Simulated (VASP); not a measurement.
# Br (P6/mmm) in VASP: relaxation of cell and atoms with LDA

Aim: the relaxation of cell and atoms of Br with LDA.

All numbers are computed with VASP 6.6.1; they aren't measurements. Logs are shortened: lines on timing, memory, paths and dates and some standing lists are left out, and cuts for length are marked.

## Step 1: The cell of the first run

The structure is hexagonal, space group P6/mmm (No. 191). The conventional cell has a = 2.728 Å, b = 2.728 Å, c = 2.354 Å, α = 90.00°, β = 90.00°, γ = 120.00°. Within 3.1 Å of Br (site symmetry 6/mmm) lie 8 Br at 2.35 to 2.73 Å.

## Step 2: Relaxation of cell and atoms, LDA, target pressure 79 GPa, at which the enthalpy is minimised

INCAR

```
ALGO = Normal ; EDIFF = 1E-7
EDIFFG = -0.005 ; ENCUT = 500
GGA_COMPAT = F ; IBRION = 2
ISIF = 3 ; ISMEAR = -1
LASPH = T ; LCHARG = F
LREAL = F ; LWAVE = F
NELM = 120 ; NELMIN = 4
NSW = 32 ; PREC = Accurate
PSTRESS = 790.0 ; SIGMA = 0.1
```

KPOINTS

```
k-points
0
Gamma
  16 16 15
```

POSCAR

```
Br
1.0
    2.7281450355      0.0000000000      0.0000000000
   -1.3640725177      2.3626429059      0.0000000000
    0.0000000000      0.0000000000      2.3541687926
Br
1
Direct
    0.0000000000      0.0000000000      0.0000000000
```

Potentials or basis: VASP PAW LDA potentials, release 64 (Br).

Command:

```sh
cat potpaw_LDA.64/Br/POTCAR > POTCAR
mpirun -np 1 vasp_std > vasp.out
```

OUTCAR:

```text
EDIFF = 1E-7
   EDIFFG = -0.005
   ENCUT = 500
   IBRION = 2
   ISIF = 3
   ISMEAR = -1
   LASPH = T
   LREAL = F
   NELM = 120
   NELMIN = 4
   NSW = 32
   PREC = Accurate
   PSTRESS = 790.0

 ion  position               nearest neighbor table
   1  0.000  0.000  0.000-

  LATTYP: Found a hexagonal cell.
 ALAT       =     2.7281450355
 C/A-ratio  =     0.8629192224

  Lattice vectors:

 A1 = (   2.7281450355,   0.0000000000,   0.0000000000)
 A2 = (  -1.3640725177,   2.3626429059,   0.0000000000)
 A3 = (   0.0000000000,   0.0000000000,   2.3541687926)

Analysis of symmetry for initial positions (statically):
=====================================================================
 Subroutine PRICEL returns:
 Original cell was already a primitive cell.

 Routine SETGRP: Setting up the symmetry group for a
 hexagonal supercell.

 Subroutine GETGRP returns: Found 24 space group operations
 (whereof 24 operations were pure point group operations)
 out of a pool of 24 trial point group operations.

The static configuration has the point symmetry D_6h.

Analysis of symmetry for dynamics (positions and initial velocities):
=====================================================================
 Subroutine PRICEL returns:
 Original cell was already a primitive cell.

 Routine SETGRP: Setting up the symmetry group for a
 hexagonal supercell.

 Subroutine GETGRP returns: Found 24 space group operations
 (whereof 24 operations were pure point group operations)
 out of a pool of 24 trial point group operations.

The dynamic configuration has the point symmetry D_6h.

 Subroutine INISYM returns: Found 24 space group operations
 (whereof 24 operations are pure point group operations),
 and found     1 'primitive' translations

----------------------------------------------------------------------------------------

                                     Primitive cell

  volume of cell :      15.1741

  direct lattice vectors                    reciprocal lattice vectors
     2.728145035  0.000000000  0.000000000     0.366549427  0.211627410  0.000000000
    -1.364072518  2.362642906  0.000000000     0.000000000  0.423254821  0.000000000
     0.000000000  0.000000000  2.354168793     0.000000000  0.000000000  0.424778377

  length of vectors
     2.728145035  2.728145035  2.354168793     0.423254821  0.423254821  0.424778377

  position of ions in fractional coordinates (direct lattice)
     0.000000000  0.000000000  0.000000000

  ion indices of the primitive-cell ions
   primitive index   ion index
                 1           1

----------------------------------------------------------------------------------------

 KPOINTS: k-points

Automatic generation of k-mesh.
 Grid dimensions read from file:
 generate k-points for:   16   16   15

 Generating k-lattice:

  Cartesian coordinates                     Fractional coordinates (reciprocal lattice)
     0.022909339  0.013226713  0.000000000     0.062500000 -0.000000000  0.000000000
     0.000000000  0.026453426  0.000000000     0.000000000  0.062500000  0.000000000
     0.000000000  0.000000000  0.028318558     0.000000000  0.000000000  0.066666667

  Length of vectors
     0.026453426  0.026453426  0.028318558

  Shift w.r.t. Gamma in fractional coordinates (k-lattice)
     0.000000000  0.000000000  0.000000000

 Subroutine IBZKPT returns following result:
 ===========================================

 Found    240 irreducible k-points:

 Following reciprocal coordinates:
            Coordinates               Weight
  0.000000  0.000000  0.000000      1.000000
  0.062500  0.000000  0.000000      6.000000
  0.125000  0.000000  0.000000      6.000000
  0.187500  0.000000  0.000000      6.000000
  0.250000  0.000000  0.000000      6.000000
  0.312500  0.000000  0.000000      6.000000
[... 16 lines left out ...]
  0.187500  0.187500  0.000000      6.000000
  0.250000  0.187500  0.000000     12.000000
 [... further k-points ...]
   k-points           NKPTS =    240   k-points in BZ     NKDIM =    240   number of bands    NBANDS=      7
   number of dos      NEDOS =    301   number of ions     NIONS =      1
   total plane-waves  NPLWV =   7200
   dimension x,y,z NGX =    20 NGY =   20 NGZ =   18
   dimension x,y,z NGXF=    40 NGYF=   40 NGZF=   36
   ions per type =               1
   NGX,Y,Z   is equivalent  to a cutoff of  12.19, 12.19, 12.71 a.u.
   NGXF,Y,Z  is equivalent  to a cutoff of  24.37, 24.37, 25.42 a.u.
 SYSTEM =  unknown system
   PREC   = accura    normal or accurate (medium, high low for compatibility)
   ISTART =      0    job   : 0-new  1-cont  2-samecut
   ICHARG =      2    charge: 1-file 2-atom 10-const
   ISPIN  =      1    spin polarized calculation?
   LNONCOLLINEAR =      F non collinear calculations
   LSORBIT =      F    spin-orbit coupling
   LASPH  =      T    aspherical Exc in radial PAW
   ENCUT  =  500.0 eV  36.75 Ry    6.06 a.u.   4.97  4.97  4.29*2*pi/ulx,y,z
   NELM   =    120;   NELMIN=  4; NELMDL= -5     # of ELM steps
   EDIFF  = 0.1E-06   stopping-criterion for ELM
   LREAL  =      F    real-space projection
   EDIFFG = -.5E-02   stopping-criterion for IOM
   NSW    =     32    number of steps for IOM
   IBRION =      2    ionic relax: 0-MD 1-quasi-New 2-CG
   NFREE  =      1    steps in history (QN), initial steepest desc. (CG)
   ISIF   =      3    stress and relaxation
   ISYM   =      2    0-nonsym 1-usesym 2-fastsym
   POTIM  = 0.5000    time-step for ionic-motion
   TEBEG  =    0.0;   TEEND  =   0.0 temperature during run
   PSTRESS=  790.0 pullay stress
   NELECT =       7.0000    total number of electrons
   NUPDOWN=      -1.0000    fix difference up-down
   EMIN   =  10.00;   EMAX   =-10.00  energy-range for DOS
   EFERMI =   0.00;   METHOD = LEGACY
   ISMEAR =    -1;   SIGMA  =   0.10  broadening in eV -4-tet -1-fermi 0-gaus
   EFERMI_NEDOS =   21; number of points for ismear=-14 and -15
   IALGO  =     38    algorithm
   IMIX   =      4    mixing-type and parameters
     AMIX     =   0.40;   BMIX     =  1.00
     AMIX_MAG =   1.60;   BMIX_MAG =  1.00
  volume/ion in A,a.u.               =      15.17       102.40
  Fermi-wavevector in a.u.,A,eV,Ry     =   1.264949  2.390408 21.770639  1.600097
  Thomas-Fermi vector in A             =   2.398228
   LORBIT       =      0    0 simple, 1 ext, 2 COOP (PROOUT), +10 PAW based schemes
   GGA     = CA    functional components
   LHFCALC =     F    Hartree Fock is set to
   AEXX    =    0.0000 exact exchange contribution
   IVDW    =     0    specifies the selected vdW correction
   LEPSILON=     F    determine dielectric tensor
   LRPA    =     F    only Hartree local field effects (RPA)
 conjugate gradient relaxation of ions
 non-spin polarized calculation
  energy-cutoff  :      500.00
  volume of cell :       15.17
 maximum number of plane-waves:       403
 NGX is ok and might be reduce to    20

--------------------------------------- Ionic step        1  -------------------------------------------

 number of electron       6.9999997 magnetization

 Free energy of the ion-electron system (eV)
  ---------------------------------------------------
  ext. energy  EPLUGINS =         0.00000000
  ---------------------------------------------------
  free energy    TOTEN  =        -0.35828092 eV

  energy without entropy =       -0.34528315  energy(sigma->0) =       -0.35178203

------------------------ aborting loop because EDIFF is reached ----------------------------------------

  FORCE on cell =-STRESS in cart. coord.  units (eV):
  Direction    XX          YY          ZZ          XY          YZ          ZX
  --------------------------------------------------------------------------------------
  -------------------------------------------------------------------------------------
  Total        7.5308348      7.5308348      7.5609755      0.0000000      0.0000000      0.0000000
  in kB      795.1527472    795.1527472    798.3351960      0.0000000      0.0000000      0.0000000
  external PRESSURE =       6.2135635 kB  Pullay stress =     790.0000000 kB
[... 59 lines left out ...]
  enthalpy is  TOTEN    =         7.1244875142 eV   P V=        7.5459336483

--------------------------------------- Ionic step        3  -------------------------------------------

 number of electron       6.9999997 magnetization

 Free energy of the ion-electron system (eV)
  ---------------------------------------------------
  ext. energy  EPLUGINS =         0.00000000
  ---------------------------------------------------
  free energy    TOTEN  =        -0.37170170 eV

  energy without entropy =       -0.35866531  energy(sigma->0) =       -0.36518350

 E-fermi :  10.2375     XC(G=0): -12.1302

 val. band max:       10.2374322839   @ k =   0.0000   0.0000   0.0000
 cond. band min:      10.2844113061   @ k =   0.3750   0.0000   0.4000
 fundamental gap:      0.0469790222
 Fermi energy:        10.2375230620

 k-point     1 :       0.0000    0.0000    0.0000
  band No.  band energies     occupation
      1     -11.5327      2.00000
      2      10.2374      1.00046
      3      10.2374      1.00045
      4      12.6376      0.00000
      5      17.2489      0.00000
      6      21.1316      0.00000
      7      21.1902      0.00000
[... 221 lines left out ...]
 k-point    24 :       0.2500    0.1875    0.0000
  band No.  band energies     occupation
      1      -8.8280      2.00000
      2       1.6480      2.00000
      3       5.0086      2.00000
      4      14.4700      0.00000
      5      19.7215      0.00000
      6      22.1982      0.00000
      7      24.5325      0.00000

 [... further k-points ...]

------------------------ aborting loop because EDIFF is reached ----------------------------------------

  FORCE on cell =-STRESS in cart. coord.  units (eV):
  Direction    XX          YY          ZZ          XY          YZ          ZX
  --------------------------------------------------------------------------------------
  -------------------------------------------------------------------------------------
  Total        7.4946036      7.4946036      7.4964018      0.0000000      0.0000000      0.0000000
  in kB      789.9161858    789.9161858    790.1057085      0.0000000      0.0000000      0.0000000
  external PRESSURE =      -0.0206400 kB  Pullay stress =     790.0000000 kB
[... 16 lines left out ...]
  FREE ENERGIE OF THE ION-ELECTRON SYSTEM (eV)
  ---------------------------------------------------
  free  energy   TOTEN  =        -0.3717016999 eV

  energy  without entropy=       -0.3586653096  energy(sigma->0) =       -0.36518350

  enthalpy is  TOTEN    =         7.1236971558 eV   P V=        7.4953988557

 reached required accuracy - stopping structural energy minimisation
```

Run time: 29 s. Hardware: 1 thread of Intel Xeon 8481C, shared host; peak memory 0.14 GiB.

What came out:

| Quantity | Value |
| --- | --- |
| Free energy | -0.3717 eV |
| Relaxed volume | 15.20 Å³/atom |
| Relaxed cell | a = 2.729 Å, b = 2.729 Å, c = 2.356 Å, α = 90.00°, β = 90.00°, γ = 120.00° |
| Space group after relaxing (to 0.1 Å) | P6/mmm (No. 191) |
| Energy change on relaxing (the run minimises the enthalpy) | -13.4 meV/atom |
| Ionic steps | 3 |
| Pressure after relaxing | 79.0 GPa |
| Band gap on the k mesh | zero (an odd number of electrons rules out a gap without spin polarisation) |

The path:
```tsv
step	energy change (eV)	largest force (eV/Å)	pressure (GPa)	volume (Å³)
1	0.0000	0.0000	79.62	15.17
2	-0.0632	0.0000	76.66	15.30
3	-0.0134	0.0000	79.00	15.20
```

Final structure:
```
Br
1.0
     2.72949    0.00000    0.00000
    -1.36475    2.36381    0.00000
     0.00000    0.00000    2.35605
Br
1
Direct
  0.00000 0.00000 0.00000
```

Caveat: the cell is relaxed towards a set pressure, so the run minimises the enthalpy, not the energy; an odd number of electrons without spin polarisation forces a metal; a magnetic or distorted state may lie lower.

The gap in the log of VASP goes by the Fermi energy; the results here count the filled bands.